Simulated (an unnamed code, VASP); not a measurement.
**Rb4As in VASP and in the unnamed code**

```
Rb As
1.0
     5.90372    0.00000    0.00000
     0.00000    5.90372    0.00000
     0.00000    0.00000    5.90372
Rb As
4 1
Cartesian
  2.9519 2.9519 2.9519
  0.0000 2.9519 2.9519
  2.9519 0.0000 2.9519
  2.9519 2.9519 0.0000
  0.0000 0.0000 0.0000
```

Alike in both runs: task single point; functional PBE; k mesh 4 × 4 × 4; occupations gaussian, width 0.1 eV; no spin polarisation.

|  | VASP | unnamed code |
| --- | --- | --- |
| version | VASP 6.6.1 | unnamed code |
| potentials or method | VASP PAW PBE potentials, release 64 (Rb_sv, As) | scalar-relativistic, plane waves, PAW |
| plane-wave cutoff (eV) | 520 | 420 |
| valence electrons in the cell | 41 | 51 |

The unnamed code gave:

| Property | Result |
| --- | --- |
| gap on the k mesh at the Fermi level (eV) | none |
| pressure (GPa) | 3.5 |

**Question.** What did VASP give for the same quantities?

**Answer.** gap on the k mesh at the Fermi level (eV): none; pressure (GPa): 3.6.

A gap of «none» marks a metal or a gap that the smearing closes. VASP's potentials hold 41 valence electrons a cell and the unnamed code's 51, so a difference there can come from the potentials and not from the codes.

Time and hardware:

|  | VASP | unnamed code |
| --- | --- | --- |
| wall time | not given | 4 s |
| run on | 1 core | 1 thread |
| processor | virtual AMD Turin | Arm Neoverse V2 |
| launch command | `mpirun -np 1 vasp_std > vasp.out` | `dft run input.yaml --threads 1 --pin off --max-ram 2048MiB --backend cpu --events-out ev --progress --plain --runs-dir out` |

Each run was timed once on a host shared with other jobs, which can slow it. A run may also have computed things that aren't shown. The unnamed code was a development build. These times show the scale of the cost.
